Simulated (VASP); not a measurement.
# DyAgH2 (P4/mmm) in VASP: notebook, part 2 of 2

VASP 6.6.1.

## 3. Single point, PBE

This run uses another cell than the first one, of 12.56 Å³/atom.

File INCAR:

```
  PREC = Accurate
  ENCUT = 500
  EDIFF = 1E-6
  ISMEAR = 0
  SIGMA = 0.2
  LREAL = False
  LASPH = True
  NELM = 200
  ALGO = Normal
  ISIF = 2
  LWAVE = False
  LCHARG = False
  GGA = PE
  NBANDS = 19
  GGA_COMPAT = False
  LMAXMIX = 6
```

File KPOINTS:

```
Automatic mesh
0
Gamma
  5 5 5
```

File POSCAR:

```
DyAgH2
1.0
    3.9415472491      0.0000000000      0.0000000000
    0.0000000000      3.9415472491      0.0000000000
    0.0000000000      0.0000000000      3.2339616981
Dy Ag H
1 1 2
Direct
    0.0000000000      0.0000000000      0.0000000000
    0.5000000000      0.5000000000      0.5000000000
    0.0000000000      0.5000000000      0.5000000000
    0.5000000000      0.0000000000      0.5000000000
```

Potentials or basis: VASP PAW PBE potentials, release 64 (Dy_3, Ag, H), 4f in core.

The run is started by

```console
$ cat potpaw_PBE.64/Dy_3/POTCAR potpaw_PBE.64/Ag/POTCAR potpaw_PBE.64/H/POTCAR > POTCAR
$ mpirun -np 1 vasp_std > vasp.out
```

OUTCAR:

```text
PREC = Accurate
   ENCUT = 500
   EDIFF = 1E-6
   ISMEAR = 0
   LREAL = False
   LASPH = True
   NELM = 200
   ISIF = 2
   GGA = PE

 ion  position               nearest neighbor table
   1  0.000  0.000  0.000-   2 3.22   2 3.22   2 3.22   2 3.22   2 3.22   2 3.22   2 3.22   2 3.22

   2  0.500  0.500  0.500-   3 1.97   4 1.97   4 1.97   3 1.97   1 3.22   1 3.22   1 3.22   1 3.22
                             1 3.22   1 3.22   1 3.22   1 3.22
   3  0.000  0.500  0.500-   2 1.97   2 1.97
   4  0.500  0.000  0.500-   2 1.97   2 1.97

[... 588 lines left out ...]
  Direction    XX          YY          ZZ          XY          YZ          ZX
  --------------------------------------------------------------------------------------
  -------------------------------------------------------------------------------------
  Total        0.0526671      0.0526671      0.0849931      0.0000000     -0.0000000      0.0000000
  in kB        1.6795061      1.6795061      2.7103518      0.0000000     -0.0000000      0.0000000
  external PRESSURE =       2.0231213 kB  Pullay stress =       0.0000000 kB

 VOLUME and BASIS-vectors are now :
 -----------------------------------------------------------------------------
  energy-cutoff  :      500.00
  volume of cell :       50.24
      direct lattice vectors                 reciprocal lattice vectors
     3.941547249  0.000000000  0.000000000     0.253707475  0.000000000  0.000000000
     0.000000000  3.941547249  0.000000000     0.000000000  0.253707475  0.000000000
     0.000000000  0.000000000  3.233961698     0.000000000  0.000000000  0.309218257

 POSITION                                       TOTAL-FORCE (eV/Angst)
 -----------------------------------------------------------------------------------
      0.00000      0.00000      0.00000         0.000000      0.000000      0.000000
      1.97077      1.97077      1.61698         0.000000      0.000000      0.000000
      0.00000      1.97077      1.61698         0.000000      0.000000      0.000000
      1.97077      0.00000      1.61698         0.000000      0.000000      0.000000
 -----------------------------------------------------------------------------------
    total drift:                                0.000000      0.000000      0.000000

  FREE ENERGIE OF THE ION-ELECTRON SYSTEM (eV)
  ---------------------------------------------------
  free  energy   TOTEN  =       -14.8757456476 eV

  energy  without entropy=      -14.8598646535  energy(sigma->0) =      -14.86780515
```

Wall time 25 s (1 thread of Intel Xeon 8259CL, shared host); peak memory 0.17 GiB.

Results:

| Item | Value |
| --- | --- |
| Free energy | -14.8757 eV |
| Pressure | 0.2 GPa |
| Band gap on the k mesh | zero (bands 11 and 12 overlap by 1.13 eV) |

Levels at points of the mesh, in eV from the Fermi level:
```csv
k point,band 8,band 9,band 10,band 11,band 12,band 13,band 14,band 15
"(0.00, 0.00, 0.00)",-5.01,-5.01,-1.16,-0.57,3.10,3.10,3.53,4.56
```

Caveat: the k points lie up to 0.39 Å⁻¹ apart, too coarse for converged energies and pressures of a metal; spin-orbit coupling is left out, which moves the levels of the heavy elements; the 4f electrons are frozen in the core, so they carry no moment and show no levels. Spin polarisation is off, so any magnetic state and its effect on volume and gap are missing.

## 4. Single point, PBE

This run uses another cell than the first one, of 13.71 Å³/atom.

File INCAR:

```
SYSTEM = DyAgH2
PREC     = Accurate       ! precision mode
ENCUT    = 500            ! plane-wave cutoff, eV
EDIFF    = 1E-6           ! SCF threshold, eV
ISMEAR   = 0              ! smearing method
SIGMA    = 0.2            ! smearing width, eV
LREAL    = .False.        ! projectors in reciprocal space
LASPH    = .True.         ! aspherical terms in the spheres
NELM     = 200            ! most SCF steps
ALGO     = Normal         ! electronic algorithm
ISIF     = 2              ! what is computed and relaxed
LWAVE    = .False.        ! write WAVECAR
LCHARG   = .True.         ! write CHGCAR
GGA      = PE             ! functional
LELF     = .True.         ! ELF
LVHAR    = .True.       
NBANDS   = 19             ! bands
GGA_COMPAT= .False.      
LMAXMIX  = 6              ! l up to which the mixer works
```

File KPOINTS:

```
regular mesh
0
Gamma
  5 5 5
  0 0 0
```

File POSCAR:

```
DyAgH2
1.0
    4.1288683771      0.0000000000      0.0000000000
    0.0000000000      4.1288683771      0.0000000000
    0.0000000000      0.0000000000      3.2167668734
Dy Ag H
1 1 2
Direct
    0.0000000000      0.0000000000      0.0000000000
    0.5000000000      0.5000000000      0.0000000000
    0.5000000000      0.0000000000      0.5000000000
    0.0000000000      0.5000000000      0.5000000000
```

The run is started by

```console
$ cat potpaw_PBE.64/Dy_3/POTCAR potpaw_PBE.64/Ag/POTCAR potpaw_PBE.64/H/POTCAR > POTCAR
$ mpirun -np 1 vasp_std > vasp.out
```

Run time: 24 s. Hardware: 1 thread of Intel Xeon 8259CL, shared host; peak memory 0.17 GiB.

The run converged. Its results:

```yaml
Free_energy: -13.4593 eV
Pressure: -0.1 GPa
Band_gap_on_the_k_mesh: zero (bands 11 and 12 overlap by 1.40 eV)
```

Stress tensor (GPa, compression positive):
```
-0.17  0.00  0.00
 0.00 -0.17  0.00
 0.00  0.00 -0.07
```

Levels at points of the mesh, in eV from the Fermi level:
```
           k point  band 9  band 10  band 11  band 12  band 13  band 14
(0.00, 0.00, 0.00)   -4.20    -1.75    -0.87     3.30     3.30     4.06
```

Caveat: the k points lie up to 0.39 Å⁻¹ apart, too coarse for converged energies and pressures of a metal; spin-orbit coupling is left out, which moves the levels of the heavy elements; the 4f electrons are frozen in the core, so they carry no moment and show no levels. Spin polarisation is off, so any magnetic state and its effect on volume and gap are missing.

## 5. The runs side by side

```csv
cell,k mesh,gap on the mesh (eV),pressure (GPa)
"a = 3.445, b = 3.445, c = 4.285 Å, 4 atoms, atomic positions A",5 × 5 × 4,none,0.5
"a = 3.942, b = 3.942, c = 3.234 Å, 4 atoms, atomic positions B",5 × 5 × 5,none,0.2
"a = 4.129, b = 4.129, c = 3.217 Å, 4 atoms, atomic positions C",5 × 5 × 5,none,-0.1
```

Alike in all rows: task single point; level PBE; potentials or basis VASP PAW PBE potentials, release 64 (Dy_3, Ag, H), 4f in core; no spin polarisation; cutoff (eV) 500; smearing gaussian 0.2 eV.

Caveats: all runs use coarse meshes; spin-orbit coupling is left out, which moves the levels of the heavy elements; the 4f electrons are frozen in the core, so they carry no moment and show no levels.

Total energies depend on the potentials used, so only differences within one code and one set of settings carry meaning.
